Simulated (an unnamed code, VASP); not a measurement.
# Two plane-wave programs on BN

File INCAR:

```
SYSTEM = BN
  PREC = Accurate
  ENCUT = 520
  EDIFF = 1E-7
  ISMEAR = 0
  SIGMA = 0.02
  LREAL = .FALSE.
  LASPH = .TRUE.
  NELM = 120
  ALGO = Normal
  ISIF = 2
  LWAVE = .FALSE.
  LCHARG = .FALSE.
  GGA = CA
  IBRION = 2
  NSW = 60
  EDIFFG = -0.002
  GGA_COMPAT = .FALSE.
  NELMIN = 4
```

KPOINTS

```
Automatic mesh
0
G
  9 9 6
  0 0 0
```

POSCAR

```
BN
1.0
    2.5214035392      0.0000000000      0.0000000000
   -1.2607017696      2.1835995181      0.0000000000
    0.0000000000      0.0000000000      4.2369422297
B N
2 2
Direct
    0.3333333333      0.6666666667     -0.0004003599
    0.6666666667      0.3333333333      0.4995996401
    0.3333333333      0.6666666667      0.3744003599
    0.6666666667      0.3333333333      0.8744003599
```

Input for the unnamed code:

```yaml
crystal:
  lattice:
    - [2.5214035392, 0.0, 0.0]
    - [-1.2607017696, 2.1835995181, 0.0]
    - [0.0, 0.0, 4.2369422297]
  atoms:
    - { symbol: B, position: [0.3333333333, 0.6666666667, -0.0004003599] }
    - { symbol: B, position: [0.6666666667, 0.3333333333, 0.4995996401] }
    - { symbol: "N", position: [0.3333333333, 0.6666666667, 0.3744003599] }
    - { symbol: "N", position: [0.6666666667, 0.3333333333, 0.8744003599] }
basis:
  ecutwfc: 420
kpoints:
  mp_grid: { grid: [9, 9, 6] }
hamiltonian:
  xc: lda
  pseudopotentials: { kind: paw, paw: { folder: soft_1 } }
scf:
  occupations: { method: gaussian, width: 0.02 }
output:
  forces: true
  stress: true
  eigenvalues: true
  write_density: true
  write_potential: true
  elf: true
  volumetric_format: npy
relax:
  adjacent_minimum: "off"
  f_tol: 0.002
  max_steps: 40
```

Change from the starting cell: strained cell.

Alike in both runs: task relaxation of the atoms; functional LDA; k mesh 9 × 9 × 6; occupations gaussian, width 0.02 eV; no spin polarisation.

|  | VASP | unnamed code |
| --- | --- | --- |
| version | VASP 6.6.1 | unnamed code |
| potentials or method | VASP PAW LDA potentials, release 64 (B, N), cutoff 520 eV | scalar-relativistic, plane waves, PAW |
| valence electrons in the cell | 16 | 16 |

The unnamed code gave:

* gap on the k mesh at the Fermi level, each at its own relaxed structure (eV): 4.89

Which values does VASP return?

gap on the k mesh at the Fermi level, each at its own relaxed structure (eV): 4.87.

LDA's correlation is that of Perdew and Zunger in VASP and of Perdew and Wang (1992) in the unnamed code. The unnamed code's warnings: stress scf threshold loose.

Run times:

- unnamed code: 1.8 s of wall time on 4 threads of an Intel Xeon Platinum 8259CL (Skylake/Cascade Lake), started by `dft run input.yaml --threads 4 --pin off --max-ram 10240MiB --backend cpu --events-out ev --progress --plain --runs-dir out`.

Each run was timed once on a host shared with other jobs, which can slow it. The unnamed code's time covers its whole relaxation, of 4 steps. The unnamed code was a development build. These times show the scale of the cost.
